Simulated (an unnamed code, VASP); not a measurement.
# Ti: VASP beside the unnamed code

The input INCAR:

```
SYSTEM = Ti
PREC = Accurate
ENCUT = 500
EDIFF = 1E-7
ISMEAR = -1
SIGMA = 0.05
LREAL = .FALSE.
LASPH = .TRUE.
NELM = 120
ALGO = Normal
ISIF = 3
LWAVE = .FALSE.
LCHARG = .FALSE.
GGA = B5
ALDAX = 1.0
AGGAX = 1.0
AGGAC = 1.0
ALDAC = 0.0
IVDW = 12
IBRION = 2
NSW = 60
EDIFFG = -0.03
VDW_S6 = 1.0
VDW_S8 = 2.6996
VDW_A1 = 0.4298
VDW_A2 = 4.2359
GGA_COMPAT = .FALSE.
NELMIN = 4
```

File KPOINTS:

```
Automatic mesh
0
G
  15 15 15
  0 0 0
```

POSCAR

```
Ti
1.0
    0.0000000000      2.0300000000      2.0300000000
    2.0300000000      0.0000000000      2.0300000000
    2.0300000000      2.0300000000      0.0000000000
Ti
1
Direct
    0.0000000000      0.0000000000      0.0000000000
```

Input for the unnamed code:

```yaml
crystal:
  lattice:
    bravais: fcc
    a: 4.06
  space_group: 225
  atoms:
    - { symbol: Ti, position: [0.0, 0.0, 0.0] }
  reduce_to_primitive: true
kpoints:
  mp_grid:
    grid: [15, 15, 15]
hamiltonian:
  xc: blyp
  dispersion: d3bj
scf:
  occupations:
    method: fermi_dirac
    width: 0.05
relax:
  f_tol: 0.03
  max_steps: 40
  cell: {}
```

Alike in both runs: task relaxation of cell and atoms; functional BLYP; dispersion D3(BJ); k mesh 15 × 15 × 15; occupations fermi-dirac, width 0.05 eV; no spin polarisation.

```csv
,VASP,unnamed code
version,VASP 6.6.1,unnamed code
potentials or method,"VASP PAW PBE potentials, release 64 (Ti_sv), cutoff 500 eV","plane waves, PAW"
valence electrons in the cell,12,12
```

```tsv
	VASP	unnamed code	unnamed code less VASP
relaxed volume (Å³/atom)	15.51	15.54	+0.026
relaxed length of the cell vector where the two differ most in proportion (Å)	2.799	2.801	+0.0015
```

VASP's potentials were made for PBE, not for BLYP.
